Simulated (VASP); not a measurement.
Li:

```
CELL_PARAMETERS angstrom
0.00000 2.15985 2.15985
2.15985 0.00000 2.15985
2.15985 2.15985 0.00000
ATOMIC_POSITIONS crystal
Li 0.00000 0.00000 0.00000
```

This isn't the form of Li at room conditions, which is bcc.

* Program: VASP 6.6.1
* Task: relaxation of cell and atoms
* Functional: LDA
* Potentials or basis: VASP PAW LDA potentials, release 64 (Li_sv)
* Cutoff: 600 eV
* k mesh: 16 × 16 × 16
* Occupations: gaussian, width 0.1 eV
* Spin: no spin polarisation

At the start: pressure -1.0 GPa; volume 20.15 Å³/atom.

Task: How do energy, volume and symmetry change on relaxing?

Result: Over 5 steps the energy falls by 4.7 meV/atom and the volume is 18.71 Å³/atom (-7.2 %); space group Fm-3m (No. 225, to 0.1 Å) before and after.

The path:
```
step  energy change (eV)  largest force (eV/Å)  pressure (GPa)  volume (Å³)
   1              0.0000                0.0000           -0.95        20.15
   2             -0.0019                0.0000           -0.77        19.80
   3             -0.0041                0.0000           -0.39        19.20
   4             -0.0036                0.0000            0.56        18.04
   5             -0.0047                0.0000           -0.01        18.71
```

Final structure:
```
Li
1.0
     0.00000    2.10696    2.10696
     2.10696    0.00000    2.10696
     2.10696    2.10696    0.00000
Li
1
Direct
  0.00000 0.00000 0.00000
```

Caveat: the cutoff is under 1.25 times the usual one of these potentials, so pressure, stress and relaxed cells hold a basis-set (Pulay) error.

Cost: the LDA cell relaxation behind this needed 33 s of wall time on one MPI rank of Intel Xeon Platinum 8259CL (Skylake/Cascade Lake). Command: `mpirun -np 1 vasp_std > vasp.out`. The host was shared with other jobs, which can slow a run.
